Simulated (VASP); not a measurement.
# LaSb in VASP: further runs

Runs on LaSb. Level: LDA. Tasks: single point.

All numbers are computed with VASP 6.6.1; they aren't measurements. Logs are shortened: lines on timing, memory, paths and dates and some standing lists are left out, and cuts for length are marked.

## Step 1: The cell of the first run

The structure is cubic, space group Fm-3m (No. 225). The conventional cell has a = 6.490 Å, b = 6.490 Å, c = 6.490 Å, α = 90.00°, β = 90.00°, γ = 90.00°. La (site symmetry m-3m) has 6 Sb at 3.25 Å within 4.3 Å. Sb (site symmetry m-3m) has 6 La at 3.25 Å within 4.3 Å.

## Step 2: Single point, LDA

The input, INCAR:

```
SYSTEM = LaSb
PREC = Accurate
ENCUT = 500
EDIFF = 1E-6
ISMEAR = 1
SIGMA = 0.1
LREAL = .FALSE.
LASPH = .TRUE.
NELM = 200
ALGO = Normal
ISIF = 2
LWAVE = .FALSE.
LCHARG = .FALSE.
GGA = CA
NBANDS = 15
GGA_COMPAT = .FALSE.
LMAXMIX = 6
```

The input, KPOINTS:

```
Automatic mesh
0
G
  9 9 9
  0 0 0
```

The input, POSCAR:

```
LaSb
1.0
    0.0000000000      3.2450000000      3.2450000000
    3.2450000000      0.0000000000      3.2450000000
    3.2450000000      3.2450000000      0.0000000000
La Sb
1 1
Direct
    0.0000000000      0.0000000000      0.0000000000
    0.5000000000      0.5000000000      0.5000000000
```

Potentials or basis: VASP PAW LDA potentials, release 64 (La, Sb).

Launch:

```bash
$ cat potpaw_LDA.64/La/POTCAR potpaw_LDA.64/Sb/POTCAR > POTCAR
$ mpirun -np 1 vasp_std > vasp.out
```

OUTCAR:

```text
SYSTEM = LaSb
   PREC = Accurate
   ENCUT = 500
   EDIFF = 1E-6
   ISMEAR = 1
   LREAL = .FALSE.
   LASPH = .TRUE.
   NELM = 200
   ISIF = 2
   GGA = CA

 ion  position               nearest neighbor table
   1  0.000  0.000  0.000-   2 3.25   2 3.25   2 3.25   2 3.25   2 3.25   2 3.25
   2  0.500  0.500  0.500-   1 3.25   1 3.25   1 3.25   1 3.25   1 3.25   1 3.25

  LATTYP: Found a face centered cubic cell.
 ALAT       =     6.4900000000

  Lattice vectors:

 A1 = (   0.0000000000,   3.2450000000,   3.2450000000)
 A2 = (   3.2450000000,   0.0000000000,   3.2450000000)
 A3 = (   3.2450000000,   3.2450000000,   0.0000000000)

Analysis of symmetry for initial positions (statically):
=====================================================================
 Subroutine PRICEL returns:
 Original cell was already a primitive cell.

 Routine SETGRP: Setting up the symmetry group for a
 face centered cubic supercell.

 Subroutine GETGRP returns: Found 48 space group operations
 (whereof 48 operations were pure point group operations)
 out of a pool of 48 trial point group operations.

The static configuration has the point symmetry O_h .

Analysis of symmetry for dynamics (positions and initial velocities):
=====================================================================
 Subroutine PRICEL returns:
 Original cell was already a primitive cell.

 Routine SETGRP: Setting up the symmetry group for a
 face centered cubic supercell.

 Subroutine GETGRP returns: Found 48 space group operations
 (whereof 48 operations were pure point group operations)
 out of a pool of 48 trial point group operations.

The dynamic configuration has the point symmetry O_h .

 Subroutine INISYM returns: Found 48 space group operations
 (whereof 48 operations are pure point group operations),
 and found     1 'primitive' translations

----------------------------------------------------------------------------------------

                                     Primitive cell

  volume of cell :      68.3399

  direct lattice vectors                    reciprocal lattice vectors
     0.000000000  3.245000000  3.245000000    -0.154083205  0.154083205  0.154083205
     3.245000000  0.000000000  3.245000000     0.154083205 -0.154083205  0.154083205
     3.245000000  3.245000000  0.000000000     0.154083205  0.154083205 -0.154083205

  length of vectors
     4.589123010  4.589123010  4.589123010     0.266879940  0.266879940  0.266879940

  position of ions in fractional coordinates (direct lattice)
     0.000000000  0.000000000  0.000000000
     0.500000000  0.500000000  0.500000000

  ion indices of the primitive-cell ions
   primitive index   ion index
                 1           1
                 2           2

----------------------------------------------------------------------------------------

 KPOINTS: Automatic mesh

Automatic generation of k-mesh.
 Grid dimensions read from file:
 generate k-points for:    9    9    9

 Generating k-lattice:

  Cartesian coordinates                     Fractional coordinates (reciprocal lattice)
    -0.017120356  0.017120356  0.017120356     0.111111111  0.000000000  0.000000000
     0.017120356 -0.017120356  0.017120356     0.000000000  0.111111111  0.000000000
     0.017120356  0.017120356 -0.017120356     0.000000000  0.000000000  0.111111111

  Length of vectors
     0.029653327  0.029653327  0.029653327

  Shift w.r.t. Gamma in fractional coordinates (k-lattice)
     0.000000000  0.000000000  0.000000000

 Subroutine IBZKPT returns following result:
 ===========================================

 Found     35 irreducible k-points:

 Following reciprocal coordinates:
            Coordinates               Weight
  0.000000  0.000000  0.000000      1.000000
  0.111111  0.000000  0.000000      8.000000
  0.222222  0.000000  0.000000      8.000000
  0.333333  0.000000  0.000000      8.000000
  0.444444  0.000000  0.000000      8.000000
  0.111111  0.111111  0.000000      6.000000
[... 16 lines left out ...]
 -0.333333  0.333333  0.000000     12.000000
  0.444444  0.444444  0.000000      6.000000
 [... further k-points ...]
   k-points           NKPTS =     35   k-points in BZ     NKDIM =     35   number of bands    NBANDS=     15
   number of dos      NEDOS =    301   number of ions     NIONS =      2
   total plane-waves  NPLWV =  46656
   dimension x,y,z NGX =    36 NGY =   36 NGZ =   36
   dimension x,y,z NGXF=    72 NGYF=   72 NGZF=   72
   ions per type =               1   1
   NGX,Y,Z   is equivalent  to a cutoff of  13.04, 13.04, 13.04 a.u.
   NGXF,Y,Z  is equivalent  to a cutoff of  26.08, 26.08, 26.08 a.u.
 SYSTEM =  LaSb
   PREC   = accura    normal or accurate (medium, high low for compatibility)
   ISTART =      0    job   : 0-new  1-cont  2-samecut
   ICHARG =      2    charge: 1-file 2-atom 10-const
   ISPIN  =      1    spin polarized calculation?
   LNONCOLLINEAR =      F non collinear calculations
   LSORBIT =      F    spin-orbit coupling
   LASPH  =      T    aspherical Exc in radial PAW
   ENCUT  =  500.0 eV  36.75 Ry    6.06 a.u.   8.37  8.37  8.37*2*pi/ulx,y,z
   NELM   =    200;   NELMIN=  2; NELMDL= -5     # of ELM steps
   EDIFF  = 0.1E-05   stopping-criterion for ELM
   LREAL  =      F    real-space projection
   EDIFFG = 0.1E-04   stopping-criterion for IOM
   NSW    =      0    number of steps for IOM
   IBRION =     -1    ionic relax: 0-MD 1-quasi-New 2-CG
   NFREE  =      0    steps in history (QN), initial steepest desc. (CG)
   ISIF   =      2    stress and relaxation
   ISYM   =      2    0-nonsym 1-usesym 2-fastsym
   POTIM  = 0.5000    time-step for ionic-motion
   TEBEG  =    0.0;   TEEND  =   0.0 temperature during run
   PSTRESS=    0.0 pullay stress
   NELECT =      16.0000    total number of electrons
   NUPDOWN=      -1.0000    fix difference up-down
   EMIN   =  10.00;   EMAX   =-10.00  energy-range for DOS
   EFERMI =   0.00;   METHOD = LEGACY
   ISMEAR =     1;   SIGMA  =   0.10  broadening in eV -4-tet -1-fermi 0-gaus
   EFERMI_NEDOS =   21; number of points for ismear=-14 and -15
   IALGO  =     38    algorithm
   IMIX   =      4    mixing-type and parameters
     AMIX     =   0.40;   BMIX     =  1.00
     AMIX_MAG =   1.60;   BMIX_MAG =  1.00
  volume/ion in A,a.u.               =      34.17       230.59
  Fermi-wavevector in a.u.,A,eV,Ry     =   1.008998  1.906729 13.851767  1.018076
  Thomas-Fermi vector in A             =   2.141899
   LORBIT       =      0    0 simple, 1 ext, 2 COOP (PROOUT), +10 PAW based schemes
   GGA     = CA    functional components
   LHFCALC =     F    Hartree Fock is set to
   AEXX    =    0.0000 exact exchange contribution
   IVDW    =     0    specifies the selected vdW correction
   LEPSILON=     F    determine dielectric tensor
   LRPA    =     F    only Hartree local field effects (RPA)
 non-spin polarized calculation
 Methfessel and Paxton  Order N= 1 SIGMA  =   0.10
  energy-cutoff  :      500.00
  volume of cell :       68.34
 maximum number of plane-waves:      1807
 NGX is ok and might be reduce to    36

 number of electron      15.9999999 magnetization

 Free energy of the ion-electron system (eV)
  ---------------------------------------------------
  ext. energy  EPLUGINS =         0.00000000
  ---------------------------------------------------
  free energy    TOTEN  =       -12.89027305 eV

  energy without entropy =      -12.88992309  energy(sigma->0) =      -12.89015640

 E-fermi :   6.4850     XC(G=0):  -9.6083

 val. band max:        6.4741050836   @ k =   0.1111   0.1111   0.0000
 cond. band min:       6.5174447290   @ k =   0.3333   0.3333   0.0000
 fundamental gap:      0.0433396455
 Fermi energy:         6.4850309977

 k-point     1 :       0.0000    0.0000    0.0000
  band No.  band energies     occupation
      1     -25.8644      2.00000
      2      -9.5205      2.00000
      3      -9.5205      2.00000
      4      -9.5205      2.00000
      5      -2.4328      2.00000
      6       6.7145     -0.00552
      7       6.7145     -0.00552
      8       6.7145     -0.00552
      9       7.7768     -0.00000
     10       7.7768     -0.00000
     11       7.7768     -0.00000
     12       8.3400     -0.00000
     13       8.5174      0.00000
     14       8.5175      0.00000
     15       8.7048      0.00000

 k-point     2 :       0.1111    0.0000    0.0000
  band No.  band energies     occupation
      1     -25.8622      2.00000
      2      -9.5646      2.00000
      3      -9.5221      2.00000
      4      -9.5221      2.00000
      5      -2.2999      2.00000
      6       6.0726      2.00000
      7       6.3265      2.04749
      8       6.3265      2.04749
      9       7.8046     -0.00000
     10       7.9125     -0.00000
     11       7.9125     -0.00000
     12       8.4607     -0.00000
     13       8.5688      0.00000
     14       8.5688      0.00000
     15       8.7062      0.00000

 k-point     3 :       0.2222    0.0000    0.0000
  band No.  band energies     occupation
      1     -25.8566      2.00000
      2      -9.6722      2.00000
      3      -9.5260      2.00000
      4      -9.5260      2.00000
      5      -1.9466      2.00000
      6       4.9629      2.00000
      7       5.6914      2.00000
      8       5.6914      2.00000
      9       7.8550     -0.00000
     10       8.1792     -0.00000
     11       8.1792     -0.00000
     12       8.5942      0.00000
     13       8.6015      0.00000
     14       8.6015      0.00000
     15       8.7094      0.00000
[... 343 lines left out ...]
 k-point    23 :      -0.3333    0.3333    0.0000
  band No.  band energies     occupation
      1     -25.8405      2.00000
      2      -9.7411      2.00000
      3      -9.6997      2.00000
      4      -9.5691      2.00000
      5      -1.4666      2.00000
      6       4.2370      2.00000
      7       5.1044      2.00000
      8       5.2661      2.00000
      9       7.9632     -0.00000
     10       8.4217     -0.00000
     11       8.4304     -0.00000
     12       8.5578      0.00000
     13       8.6053      0.00000
     14       8.6648      0.00000
     15       8.7034      0.00000

 k-point    24 :       0.4444    0.4444    0.0000
  band No.  band energies     occupation
      1     -25.8394      2.00000
      2      -9.7667      2.00000
      3      -9.6181      2.00000
      4      -9.6181      2.00000
      5      -1.8518      2.00000
      6       4.9385      2.00000
      7       6.2445      2.00349
      8       6.2445      2.00349
      9       6.2836      2.01529
     10       8.5027      0.00000
     11       8.5341      0.00000
     12       8.5728      0.00000
     13       8.5728      0.00000
     14       8.6608      0.00000
     15       9.0570      0.00000

 [... further k-points ...]

------------------------ aborting loop because EDIFF is reached ----------------------------------------

  FORCE on cell =-STRESS in cart. coord.  units (eV):
  Direction    XX          YY          ZZ          XY          YZ          ZX
  --------------------------------------------------------------------------------------
  -------------------------------------------------------------------------------------
  Total       -0.9606229     -0.9606229     -0.9606229      0.0000000      0.0000000      0.0000000
  in kB      -22.5210917    -22.5210917    -22.5210917      0.0000000      0.0000000      0.0000000
  external PRESSURE =     -22.5210917 kB  Pullay stress =       0.0000000 kB

 VOLUME and BASIS-vectors are now :
 -----------------------------------------------------------------------------
  energy-cutoff  :      500.00
  volume of cell :       68.34
      direct lattice vectors                 reciprocal lattice vectors
     0.000000000  3.245000000  3.245000000    -0.154083205  0.154083205  0.154083205
     3.245000000  0.000000000  3.245000000     0.154083205 -0.154083205  0.154083205
     3.245000000  3.245000000  0.000000000     0.154083205  0.154083205 -0.154083205

 POSITION                                       TOTAL-FORCE (eV/Angst)
 -----------------------------------------------------------------------------------
      0.00000      0.00000      0.00000        -0.000000      0.000000      0.000000
      3.24500      3.24500      3.24500         0.000000     -0.000000     -0.000000
 -----------------------------------------------------------------------------------
    total drift:                                0.000000      0.000000      0.000000

  FREE ENERGIE OF THE ION-ELECTRON SYSTEM (eV)
  ---------------------------------------------------
  free  energy   TOTEN  =       -12.8902730495 eV

  energy  without entropy=      -12.8899230929  energy(sigma->0) =      -12.89015640
```

Run time: 24 s. Hardware: 1 thread of Intel Xeon (Emerald Rapids), shared host; peak memory 0.2 GiB.

Results:

* Free energy: -12.8903 eV
* Pressure: -2.3 GPa
* Band gap on the k mesh: zero (bands 8 and 9 overlap by 0.43 eV)

Levels at points of the mesh, in eV from the Fermi level:
```tsv
k point	band 6	band 7	band 8	band 9	band 10	band 11
(0.00, 0.00, 0.00)	0.23	0.23	0.23	1.29	1.29	1.29
```

Caveat: semilocal functionals underestimate gaps, and a narrow one can read as zero; spin-orbit coupling is left out, which moves the levels of the heavy elements.

## Step 3: Single point, LDA

This run uses another cell than the first one, of 34.34 Å³/atom.

The input, INCAR:

```
PREC = Accurate
ENCUT = 500
EDIFF = 1E-6
ISMEAR = 1
SIGMA = 0.1
LREAL = False
LASPH = True
NELM = 200
ALGO = Normal
ISIF = 2
LWAVE = False
LCHARG = True
LELF = True
LVHAR = True
NBANDS = 15
GGA_COMPAT = False
LMAXMIX = 6
```

The input, KPOINTS:

```
regular mesh
0
Gamma
  9 9 9
```

The input, POSCAR:

```
LaSb
1.0
    0.0000000000      3.2450000000      3.2612250000
    3.2450000000      0.0000000000      3.2612250000
    3.2450000000      3.2450000000      0.0000000000
La Sb
1 1
Direct
    0.0000000000      0.0000000000      0.0000000000
    0.5000000000      0.5000000000      0.5000000000
```

Potentials or basis: VASP PAW LDA potentials, release 64 (La, Sb).

Launch:

```bash
$ cat potpaw_LDA.64/La/POTCAR potpaw_LDA.64/Sb/POTCAR > POTCAR
$ mpirun -np 1 vasp_std > vasp.out
```

It took 56 s on 1 thread of Intel Xeon 8481C, shared host; peak memory 0.25 GiB.

It converged, with:

```
Free energy            : -12.8848 eV
Pressure               : -2.5 GPa
Band gap on the k mesh : zero (bands 8 and 9 overlap by 0.42 eV)
```

Stress tensor (GPa, compression positive):
```
-2.32  0.00  0.00
 0.00 -2.32  0.00
 0.00  0.00 -2.87
```

Levels at points of the mesh, in eV from the Fermi level:
```
           k point  band 5  band 6  band 7  band 8  band 9  band 10  band 11  band 12
(0.00, 0.00, 0.00)   -8.91    0.22    0.23    0.23    1.27     1.30     1.30     1.84
```

Caveat: semilocal functionals underestimate gaps, and a narrow one can read as zero; spin-orbit coupling is left out, which moves the levels of the heavy elements.

The gap in the log of VASP goes by the Fermi energy; the results here count the filled bands.